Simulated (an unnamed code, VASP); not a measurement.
# GaP: VASP beside the unnamed code

```
Ga P
1.0
     0.00000    2.75330    2.75330
     2.75330    0.00000    2.75330
     2.75330    2.75330    0.00000
Ga P
1 1
Cartesian
  0.0000 0.0000 0.0000
  1.3767 1.3767 1.3767
```

Alike in both runs: functional PBE; k mesh 10 × 10 × 10; occupations gaussian, width 0.02 eV; no spin polarisation.

The unnamed code relaxed the structure, and its values are those at the end. VASP's run is a single point on that final structure, the one shown.

|  | VASP | unnamed code |
| --- | --- | --- |
| version | VASP 6.6.1 | unnamed code |
| potentials or method | VASP PAW PBE potentials, release 64 (Ga_d, P) | scalar-relativistic, plane waves, PAW |
| plane-wave cutoff (eV) | 500 | 420 |
| valence electrons in the cell | 18 | 18 |

```tsv
	VASP	unnamed code	unnamed code less VASP
gap on the k mesh at the Fermi level (eV)	1.57	1.58	+0.004
least direct gap on the mesh (eV)	1.57	1.58	+0.004
pressure (GPa)	-0.1	0.0	+0.10
```

Run times:

- unnamed code: 4.7 s of wall time on 4 threads of an Arm Neoverse V1, started by `dft run input.yaml --threads 4 --pin off --max-ram 10240MiB --backend cpu --events-out ev --progress --plain --runs-dir out`.

Each time is that of a single run on a shared host, so it is rough. The unnamed code's time covers its whole relaxation, of 5 steps. The unnamed code was a development build. These times show the scale of the cost.
